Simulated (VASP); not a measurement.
A run of VASP 6.6.1 is set up as follows.

INCAR

```
ALGO = Normal
EDIFF = 1E-6
ENCUT = 500
GGA = RP
GGA_COMPAT = False
ISIF = 2
ISMEAR = -1
LASPH = True
LCHARG = True
LELF = True
LREAL = False
LVHAR = True
LWAVE = False
NBANDS = 20
NELM = 120
PREC = Accurate
SIGMA = 0.1
```

The input KPOINTS:

```
k-points
0
Gamma
  11 11 11
```

The input POSCAR:

```
V
1.0
    0.0000000000      2.7993482790      2.7993482790
    2.7993482790      0.0000000000      2.7993482790
    2.7993482790      2.7993482790      0.0000000000
V
2
Direct
    0.1250000000      0.1250000000      0.1250000000
    0.8750000000      0.8750000000      0.8750000000
```

Potentials or basis: VASP PAW PBE potentials, release 64 (V_sv).

Command:

```bash
$ cat potpaw_PBE.64/V_sv/POTCAR > POTCAR
$ mpirun -np 1 vasp_std > vasp.out
```

(1) What does it give for the band gap on the k mesh?

(2) Predict the pressure.

Results:

(1) zero (bands 13 and 14 overlap by 0.56 eV).

(2) -4.9 GPa.

Caveat: the cell stands under tension; the PAW data sets were made with another functional, which shifts forces and pressure a little.

Run time: the RPBE single point behind this (2 atoms in its input) took 46 s of wall time on one MPI rank of Intel Xeon 8481C. The host was shared with other jobs.
